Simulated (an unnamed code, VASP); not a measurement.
# TaF3 in VASP and in the unnamed code

```
CELL_PARAMETERS angstrom
3.90120 0.00000 0.00000
0.00000 3.90120 0.00000
0.00000 0.00000 3.90120
ATOMIC_POSITIONS crystal
Ta 0.00000 0.00000 0.00000
F 0.50000 0.00000 0.00000
F 0.00000 0.50000 0.00000
F 0.00000 0.00000 0.50000
```

Alike in both runs: task electric field gradients; functional r2SCAN; k mesh 9 × 9 × 9; occupations fermi-dirac, width 0.05 eV; collinear spin.

|  | VASP | unnamed code |
| --- | --- | --- |
| version | VASP 6.6.1 | unnamed code |
| potentials or method | VASP PAW PBE potentials, release 64 (Ta_pv, F) | plane-wave PAW, scalar-relativistic |
| plane-wave cutoff (eV) | 580 | 500 |
| valence electrons in the cell | 32 | 34 |

```tsv
	VASP	unnamed code	unnamed code less VASP
pressure (GPa)	23.0	27.4	+4.41
net moment per atom (μB)	0.00	0.50	+0.500
size of the moment on the site where the two differ most (μB)	0.00	0.77	+0.766
size of Vzz on the site where it differs most (V/Å²)	62.8	75.6	+12.80
```

The net moments are unlike, so the other rows may belong to different states. VASP's potentials were made for PBE, not for r2SCAN. Site moments also hang on the region over which each program counts them. VASP's potentials hold 32 valence electrons a cell and the unnamed code's 34, so a difference there can come from the potentials and not from the codes. The unnamed code's warnings: stability check not made.

Neither program's run includes spin-orbit coupling.

Time and hardware:

- unnamed code: 24 s of wall time on 1 thread of an Arm Neoverse V1, started by `dft run input.yaml --threads 1 --pin off --max-ram 3072MiB --backend cpu --events-out ev --progress --plain --runs-dir out`.

Each time is that of a single run on a host shared with other jobs, which can slow it. A run may also have computed things that aren't shown. The unnamed code was a development build. These times show the scale of the cost.
